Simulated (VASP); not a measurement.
# Zn2B3 (R3m) in VASP: single point with PBE

Aim: the single point of Zn2B3 with PBE.

All numbers are computed with VASP 6.6.1; they aren't measurements. Logs are shortened: lines on timing, memory, paths and dates and some standing lists are left out, and cuts for length are marked.

**1. The cell of the first run**

The structure is trigonal, space group R3m (No. 160). The conventional cell has a = 5.056 Å, b = 5.056 Å, c = 8.267 Å, α = 90.00°, β = 90.00°, γ = 120.00°. Within 3.7 Å of Zn (site symmetry 3m) lie 12 B at 2.59 to 3.68 Å and 7 Zn at 3.04 to 3.59 Å. Zn (site symmetry 3m) has 6 B at 2.03 to 2.46 Å within 2.7 Å. B (site symmetry m) has 2 B at 1.63 Å and 1 Zn at 2.03 Å within 2.2 Å.

The cell was generated, and may not be a known phase.

**2. Single point, PBE**

The input, INCAR:

```
SYSTEM = Zn2B3
ALGO = Normal
EDIFF = 1E-6
ENCUT = 500
GGA = PE
GGA_COMPAT = .False.
ISIF = 2
ISMEAR = 0
LASPH = .True.
LCHARG = .False.
LREAL = .False.
LWAVE = .False.
NBANDS = 24
NELM = 120
PREC = Accurate
SIGMA = 0.2
```

The input, KPOINTS:

```
k-points
0
Gamma
  4 4 4
  0 0 0
```

The input, POSCAR:

```
Zn2B3
1.0
    2.5280344534      1.4595613722      2.7557937491
   -2.5280344534      1.4595613722      2.7557937491
    0.0000000000     -2.9191227444      2.7557937491
Zn B
2 3
Direct
    1.0163743903      1.0163743903      1.0163743903
    0.4506084015      0.4506084015      0.4506084015
    0.6174787280      0.9407027722      0.6174787280
    0.6174787280      0.6174787280      0.9407027722
    0.9407027722      0.6174787280      0.6174787280
```

Potentials or basis: VASP PAW PBE potentials, release 64 (Zn, B).

Launch:

```bash
> cat potpaw_PBE.64/Zn/POTCAR potpaw_PBE.64/B/POTCAR > POTCAR
> mpirun -np 1 vasp_std > vasp.out
```

OUTCAR:

```text
SYSTEM = Zn2B3
   EDIFF = 1E-6
   ENCUT = 500
   GGA = PE
   ISIF = 2
   ISMEAR = 0
   LASPH = .True.
   LREAL = .False.
   NELM = 120
   PREC = Accurate

 ion  position               nearest neighbor table
   1  0.016  0.016  0.016-   3 2.59   5 2.59   4 2.59   4 2.60   4 2.60   5 2.60   3 2.60   5 2.60
                             3 2.60   2 3.04   2 3.04   2 3.04
   2  0.451  0.451  0.451-   3 2.03   5 2.03   4 2.03   5 2.46   3 2.46   4 2.46   1 3.04   1 3.04
                             1 3.04
   3  0.617  0.941  0.617-   5 1.63   4 1.63   2 2.03   2 2.46   1 2.59   1 2.60   1 2.60
   4  0.617  0.617  0.941-   3 1.63   5 1.63   2 2.03   2 2.46   1 2.59   1 2.60   1 2.60
   5  0.941  0.617  0.617-   3 1.63   4 1.63   2 2.03   2 2.46   1 2.59   1 2.60   1 2.60

  LATTYP: Found a trigonal (rhomboedric) cell.
 ALAT       =     4.0144335571
 COS(alpha) =     0.2068644360

  Lattice vectors:

 A1 = (   2.5280344534,   1.4595613722,   2.7557937491)
 A2 = (  -2.5280344534,   1.4595613722,   2.7557937491)
 A3 = (   0.0000000000,  -2.9191227444,   2.7557937491)

Analysis of symmetry for initial positions (statically):
=====================================================================
 Subroutine PRICEL returns:
 Original cell was already a primitive cell.

 Routine SETGRP: Setting up the symmetry group for a
 trigonal (rhombohedral) supercell.

 Subroutine GETGRP returns: Found  6 space group operations
 (whereof  6 operations were pure point group operations)
 out of a pool of 12 trial point group operations.

The static configuration has the point symmetry C_3v.

Analysis of symmetry for dynamics (positions and initial velocities):
=====================================================================
 Subroutine PRICEL returns:
 Original cell was already a primitive cell.

 Routine SETGRP: Setting up the symmetry group for a
 trigonal (rhombohedral) supercell.

 Subroutine GETGRP returns: Found  6 space group operations
 (whereof  6 operations were pure point group operations)
 out of a pool of 12 trial point group operations.

The dynamic configuration has the point symmetry C_3v.

 Subroutine INISYM returns: Found  6 space group operations
 (whereof  6 operations are pure point group operations),
 and found     1 'primitive' translations

----------------------------------------------------------------------------------------

                                     Primitive cell
[... 85 lines left out ...]
   EDIFF  = 0.1E-05   stopping-criterion for ELM
   LREAL  =      F    real-space projection
   EDIFFG = 0.1E-04   stopping-criterion for IOM
   NSW    =      0    number of steps for IOM
   IBRION =     -1    ionic relax: 0-MD 1-quasi-New 2-CG
   NFREE  =      0    steps in history (QN), initial steepest desc. (CG)
   ISIF   =      2    stress and relaxation
   ISYM   =      2    0-nonsym 1-usesym 2-fastsym
   POTIM  = 0.5000    time-step for ionic-motion
   TEBEG  =    0.0;   TEEND  =   0.0 temperature during run
   PSTRESS=    0.0 pullay stress
   NELECT =      33.0000    total number of electrons
   NUPDOWN=      -1.0000    fix difference up-down
   EMIN   =  10.00;   EMAX   =-10.00  energy-range for DOS
   EFERMI =   0.00;   METHOD = LEGACY
   ISMEAR =     0;   SIGMA  =   0.20  broadening in eV -4-tet -1-fermi 0-gaus
   EFERMI_NEDOS =   21; number of points for ismear=-14 and -15
   IALGO  =     38    algorithm
   IMIX   =      4    mixing-type and parameters
     AMIX     =   0.40;   BMIX     =  1.00
     AMIX_MAG =   1.60;   BMIX_MAG =  1.00
  volume/ion in A,a.u.               =      12.20        82.34
  Fermi-wavevector in a.u.,A,eV,Ry     =   1.333864  2.520638 24.207410  1.779194
  Thomas-Fermi vector in A             =   2.462690
   LORBIT       =      0    0 simple, 1 ext, 2 COOP (PROOUT), +10 PAW based schemes
   GGA     = PE    functional components
   LHFCALC =     F    Hartree Fock is set to
   AEXX    =    0.0000 exact exchange contribution
   IVDW    =     0    specifies the selected vdW correction
   LEPSILON=     F    determine dielectric tensor
   LRPA    =     F    only Hartree local field effects (RPA)
 non-spin polarized calculation
 Gauss-broadening in eV      SIGMA  =   0.20
  energy-cutoff  :      500.00
  volume of cell :       61.01
 maximum number of plane-waves:      1570
 NGX is ok and might be reduce to    30

 number of electron      32.9999942 magnetization

 Free energy of the ion-electron system (eV)
  ---------------------------------------------------
  ext. energy  EPLUGINS =         0.00000000
  ---------------------------------------------------
  free energy    TOTEN  =       -18.36701692 eV

  energy without entropy =      -18.33880517  energy(sigma->0) =      -18.35291105

 E-fermi :   3.1241     XC(G=0): -10.7904

 val. band max:        3.0282054847   @ k =   0.2500   0.2500  -0.0000
 cond. band min:       3.1620645317   @ k =   0.5000   0.5000   0.5000
 fundamental gap:      0.1338590469
 Fermi energy:         3.1241066330

 k-point     1 :       0.0000    0.0000    0.0000
  band No.  band energies     occupation
      1      -9.6403      2.00000
      2      -4.9247      2.00000
      3      -4.9247      2.00000
      4      -4.6739      2.00000
      5      -4.3561      2.00000
      6      -4.3561      2.00000
[... 340 lines left out ...]
     23      12.2260      0.00000
     24      12.2261      0.00000

------------------------ aborting loop because EDIFF is reached ----------------------------------------

  FORCE on cell =-STRESS in cart. coord.  units (eV):
  Direction    XX          YY          ZZ          XY          YZ          ZX
  --------------------------------------------------------------------------------------
  -------------------------------------------------------------------------------------
  Total        0.0967307      0.0967307      0.0464154      0.0000000      0.0000000     -0.0000000
  in kB        2.5402220      2.5402220      1.2189048      0.0000000      0.0000000     -0.0000000
  external PRESSURE =       2.0997829 kB  Pullay stress =       0.0000000 kB

 VOLUME and BASIS-vectors are now :
 -----------------------------------------------------------------------------
  energy-cutoff  :      500.00
  volume of cell :       61.01
      direct lattice vectors                 reciprocal lattice vectors
     2.528034453  1.459561372  2.755793749     0.197782115  0.114189557  0.120957286
    -2.528034453  1.459561372  2.755793749    -0.197782115  0.114189557  0.120957286
     0.000000000 -2.919122744  2.755793749     0.000000000 -0.228379114  0.120957286

 POSITION                                       TOTAL-FORCE (eV/Angst)
 -----------------------------------------------------------------------------------
      0.00000      0.00000      0.13537        -0.000000     -0.000000     -0.015107
      0.00000      0.00000      3.72535        -0.000000     -0.000000      0.011997
     -0.81712      0.47177      5.99567         0.010656     -0.006152      0.001037
      0.00000     -0.94353      5.99567        -0.000000      0.012304      0.001037
      0.81712      0.47177      5.99567        -0.010656     -0.006152      0.001037
 -----------------------------------------------------------------------------------
    total drift:                               -0.000000      0.000000      0.000454

  FREE ENERGIE OF THE ION-ELECTRON SYSTEM (eV)
  ---------------------------------------------------
  free  energy   TOTEN  =       -18.3670169194 eV

  energy  without entropy=      -18.3388051743  energy(sigma->0) =      -18.35291105
```

stdout:

```text
POSCAR found type information on POSCAR ZnB
 POSCAR found :  2 types and       5 ions
 scaLAPACK will be used
 LDA part: xc-table for (Slater+PW92), standard interpolation
 POSCAR, INCAR and KPOINTS ok, starting setup
 FFT: planning ... GRIDC
 FFT: planning ... GRID_SOFT
 FFT: planning ... GRID
 WAVECAR not read
 entering main loop
```

Wall time 22 s (1 thread of Intel Xeon 8481C, shared host); peak memory 0.17 GiB.

Results:

```
Free energy            : -18.3670 eV
Pressure               : 0.2 GPa
Largest force          : 0.015 eV/Å
Band gap on the k mesh : zero (an odd number of electrons rules out a gap without spin polarisation)
```

Forces in eV/Å, atoms in the order of the input:
```
Zn   0.000  0.000 -0.015
Zn   0.000  0.000  0.012
B    0.011 -0.006  0.001
B    0.000  0.012  0.001
B   -0.011 -0.006  0.001
```

Stress tensor (GPa, compression positive):
```
0.25 0.00 0.00
0.00 0.25 0.00
0.00 0.00 0.12
```

Caveat: the k points lie up to 0.41 Å⁻¹ apart, too coarse for converged energies and pressures of a metal; an odd number of electrons without spin polarisation forces a metal; a magnetic or distorted state may lie lower.

The gap in the log of VASP goes by the Fermi energy; the results here count the filled bands.